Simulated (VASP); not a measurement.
# MgS: single point with PBE

Crystal: MgS.

```
Mg S
1.0
     0.00000    2.47157    2.47157
     2.47157    0.00000    2.47157
     2.47157    2.47157    0.00000
Mg S
1 1
Direct
  0.00000 0.00000 0.00000
  0.50000 0.50000 0.50000
```

This cell differs from its parent crystal: strain -0.050 along x and y, -0.050 along z.

```yaml
Program: VASP 6.6.1
Task: single point
Functional: PBE
Potentials_or_basis: VASP PAW PBE potentials, release 64 (Mg, S)
Cutoff: 600 eV
k_mesh: 8 × 8 × 8
Occupations: gaussian, width 0.05 eV
Spin: no spin polarisation
```

```json
{
 "Pressure": "17.3 GPa",
 "Band gap on the k mesh": "3.09 eV (least direct gap 5.05 eV)"
}
```

Levels at points of the mesh, in eV from the valence-band top:
```tsv
k point	band 2	band 3	band 4	band 5	band 6	band 7
(0.00, 0.00, 0.00)	0.00	0.00	0.00	5.05	7.80	7.80
(0.50, 0.00, 0.00)	-5.72	-0.79	-0.79	4.75	7.06	7.06
(0.50, 0.50, 0.00)	-5.07	-2.06	-2.06	3.09	3.85	13.24
```

Wall time 15 s on 1 thread of Intel Xeon 8259CL, with other jobs on the host, peak memory 0.16 GiB.

Caveat: the cell differs from its parent crystal (strain -0.050 along x and y, -0.050 along z); the cell stands under pressure. A k mesh can miss the band edges.
